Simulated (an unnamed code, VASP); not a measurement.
BN in VASP and in the unnamed code

```
B N
1.0
     0.00000    3.66600    2.05997
     1.19303    0.00000    2.05997
     1.19303    3.66600    0.00000
B N
1 1
Direct
  0.00010 0.00010 0.99990
  0.66660 0.66660 0.33340
```

Change from the starting cell: strain +e along x and -e along y -0.0733, strain +e along z and -e/2 along x and y -0.0500.

Alike in both runs: task relaxation of the atoms; functional PBE; dispersion D3(BJ); k mesh 12 × 12 × 12; occupations gaussian, width 0.05 eV; no spin polarisation.

|  | VASP | unnamed code |
| --- | --- | --- |
| version | VASP 6.6.1 | unnamed code |
| potentials or method | VASP PAW PBE potentials, release 64 (B, N) | scalar-relativistic, plane waves, PAW |
| plane-wave cutoff (eV) | 520 | 520 |
| valence electrons in the cell | 8 | 8 |

```csv
,VASP,unnamed code,unnamed code less VASP
"gap on the k mesh at the Fermi level, each at its own relaxed structure (eV)",4.33,4.33,+0.006
```

The unnamed code's warnings: stress scf threshold loose.

Cost of the runs:

|  | VASP | unnamed code |
| --- | --- | --- |
| wall time | not given | 7.5 s |
| run on | 1 core | 1 thread |
| processor | virtual AMD Turin | AMD EPYC 9R45 (Zen 5) |
| launch command | `mpirun -np 1 vasp_std > vasp.out` | `dft run input.yaml --threads 1 --pin off --max-ram 2048MiB --backend cpu --events-out ev --progress --plain --runs-dir out` |

Each time is that of a single run on a host shared with other jobs, which can slow it. The unnamed code's time covers its whole relaxation, of 3 steps. The unnamed code was a development build.
